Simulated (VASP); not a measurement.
A run of VASP 6.6.1 is set up as follows.

File INCAR:

```
SYSTEM = Hf31TiO63
PREC = Accurate
ENCUT = 520
EDIFF = 1E-6
ISMEAR = -1
SIGMA = 0.01
LREAL = Auto
LASPH = .TRUE.
NELM = 120
ALGO = Normal
ISIF = 2
LWAVE = .FALSE.
LCHARG = .TRUE.
GGA = PE
LELF = .TRUE.
LVHAR = .TRUE.
NBANDS = 403
GGA_COMPAT = .FALSE.
```

Contents of KPOINTS:

```
Automatic mesh
0
G
  1 1 1
  0 0 0
```

The input POSCAR:

```
Hf31TiO63
1.0
   10.3232443400      0.0000000000     -0.0100672100
    0.0000000000     10.4249879500      0.0000000000
   -1.7858212400      0.0000000000     10.5551946600
Hf O Ti
31 63 1
Direct
    0.1383726550      0.2300261911      0.3542341265
    0.3663522793      0.4797509323      0.3985537372
    0.3616603851      0.2713849564      0.1460131508
    0.1377555864      0.0218688767      0.1041604124
    0.1364886381      0.2282998047      0.8530853724
    0.3611349912      0.4782732532      0.8959205748
    0.3643783097      0.2743564842      0.6454216668
    0.1383949657      0.0230957286      0.6042541470
    0.1378626298      0.7280340646      0.3546650724
    0.3620390952      0.9789871386      0.3956851431
    0.3619819607      0.7713246983      0.1460376762
    0.1366968131      0.5209762128      0.1043371946
    0.1374014334      0.7280389944      0.8545251447
    0.3616046039      0.9778221243      0.8949259140
    0.3637364063      0.7714651556      0.6454662652
    0.1382353420      0.5219227276      0.6044210243
    0.6383085972      0.2289557875      0.3551447048
    0.8605365002      0.4775355917      0.3983012641
    0.8618833642      0.2717507320      0.1458970019
    0.6377711300      0.0212615148      0.1046812087
    0.6363243176      0.2280704554      0.8548328439
    0.8596559768      0.4783293064      0.8947107362
    0.8600095602      0.2749846537      0.6446878343
    0.6385370525      0.0217733118      0.6041639515
    0.6368846003      0.7275965034      0.3570669643
    0.8626748255      0.9791933135      0.3954157429
    0.8619584327      0.7721186983      0.1462309247
    0.6368012296      0.5214835954      0.1042446051
    0.6381227562      0.7264188702      0.8541978907
    0.8616713118      0.9781788542      0.8959687801
    0.8626735886      0.7719465497      0.6445939152
    0.2276054555      0.3726053000      0.4888422285
    0.2754205967      0.1217337667      0.2617741079
    0.2752658611      0.1283102393      0.0114681973
    0.2243599025      0.3786816102      0.2380143612
    0.0335305279      0.1646769233      0.1746014340
    0.4661196584      0.4143763763      0.0759659207
    0.4666106398      0.3358815359      0.3263269530
    0.0342165926      0.0866304588      0.4243768855
    0.2237429976      0.3712318046      0.9879017769
    0.2752232140      0.1214439334      0.7613437072
    0.2763975638      0.1296794429      0.5118179594
    0.2246713253      0.3788615128      0.7383313882
    0.0321064983      0.1644078485      0.6739386222
    0.4709994205      0.4189085759      0.5798479307
    0.4660156915      0.3353164878      0.8266028182
    0.0330238358      0.0853742296      0.9243401314
    0.2257347170      0.8716522054      0.4884283740
    0.2758247831      0.6214667323      0.2628769054
    0.2741250333      0.6282314279      0.0119887374
    0.2248661410      0.8788349664      0.2379601487
    0.0328511947      0.6634693739      0.1752061075
    0.4666181659      0.9131184384      0.0743141515
    0.4668842135      0.8363373758      0.3252551361
    0.0319120228      0.5880521059      0.4266582853
    0.2244090202      0.8713454162      0.9878094437
    0.2757495192      0.6217872646      0.7617910077
    0.2755788156      0.6291944721      0.5125246348
    0.2243556742      0.8778359579      0.7373993071
    0.0314162301      0.6617073822      0.6765335740
    0.4681100587      0.9129878922      0.5750793579
    0.4667519599      0.8356334767      0.8232691119
    0.0312636420      0.5862816030      0.9237016579
    0.7255963753      0.3692507095      0.4873609125
    0.7756465965      0.1221907774      0.2622381729
    0.7750909293      0.1282805373      0.0123189835
    0.7240855405      0.3791050626      0.2374114200
    0.5330905075      0.1639576429      0.1742267550
    0.9648397802      0.4144256756      0.0745857448
    0.9665832410      0.3374757846      0.3253156254
    0.5338876007      0.0856518450      0.4249954849
    0.7233656168      0.3708811257      0.9869906784
    0.7737816267      0.1229759639      0.7621353014
    0.7758284025      0.1273243235      0.5125125453
    0.7270669600      0.3946185398      0.7349113081
    0.5345682932      0.1658601945      0.6736287930
    0.9690154226      0.4123371853      0.5747783255
    0.9645743099      0.3350087771      0.8252840175
    0.5335961806      0.0856375889      0.9235296894
    0.7258880344      0.8702544997      0.4876180852
    0.7751902790      0.6223884558      0.2649611362
    0.7751909722      0.6285776673      0.0084303368
    0.7248852764      0.8792607433      0.2381328062
    0.5330915086      0.6629451860      0.1764378115
    0.9664670151      0.9139253005      0.0753567815
    0.9672389622      0.8370083180      0.3247337007
    0.5354763279      0.5871606935      0.4294821025
    0.7245010537      0.8712351572      0.9882366544
    0.5392928131      0.6608019155      0.6737474518
    0.7727012098      0.6238671830      0.5241448023
    0.7253977989      0.8761550417      0.7379870583
    0.9671334272      0.9139526588      0.5751692605
    0.9655452598      0.8348663978      0.8255771025
    0.5322234794      0.5862156178      0.9250904889
    0.6345539420      0.5269926410      0.6068257351
```

Potentials or basis: VASP PAW PBE potentials, release 64 (Hf_pv, O, Ti_sv).

Launch:

```console
$ cat potpaw_PBE.64/Hf_pv/POTCAR potpaw_PBE.64/O/POTCAR potpaw_PBE.64/Ti_sv/POTCAR > POTCAR
$ mpirun -np 1 vasp_gam > vasp.out
```

(1) What does it give for the pressure?

(2) What does it give for the largest force?

(3) What does it give for the band gap on the k mesh?

Answers

(1) -3.9 GPa.

(2) 0.204 eV/Å.

(3) 1.09 eV.

Caveat: the k points lie up to 0.62 Å⁻¹ apart; spin-orbit coupling is left out, which moves the levels of the heavy elements.

Time and hardware: the PBE single point behind this (95 atoms in its input) needed 32 min on one MPI rank of Intel Xeon 8259CL. The host was shared with other jobs, which can slow a run.
